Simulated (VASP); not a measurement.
Crystal: NaH.

```
Na H
1.0
     0.00000    2.39751    2.39751
     2.39751    0.00000    2.39751
     2.39751    2.39751    0.00000
Na H
1 1
Direct
  0.00000 0.00000 0.00000
  0.50000 0.50000 0.50000
```

Program: VASP 6.6.1. Alike in all runs: task single point; potentials or basis VASP PAW PBE potentials, release 64 (Na_pv, H); no spin polarisation; cell as given; k mesh 4 × 4 × 4; cutoff (eV) 400; smearing gaussian 0.01 eV.

**Question.** Order these runs on this cell by their band gap on the k mesh, lowest first.
A. level HF; share of exact exchange 1
B. level PBE-based global hybrid with 20 % exact exchange; share of exact exchange 0.2
C. level PBE-based global hybrid with 50 % exact exchange; share of exact exchange 0.5
D. level PBE-based screened hybrid with 20 % exact exchange; share of exact exchange 0.2; screening parameter 0.5 1/Å

**Answer.** D (4.19 eV), B (5.24 eV), C (7.46 eV), A (11.78 eV).

Caveats: all runs use coarse meshes.

A k mesh can miss the band edges.

Time and hardware: 4 timed runs behind this (inputs of 2 atoms) took 52 to 70 s of wall time each, on one MPI rank of AMD EPYC 7R43 (Zen 3). For example: HF single point, 70 s. Launch command: `mpirun -np 1 vasp_std > vasp.out`. The hosts were shared with other jobs, which can slow a run.
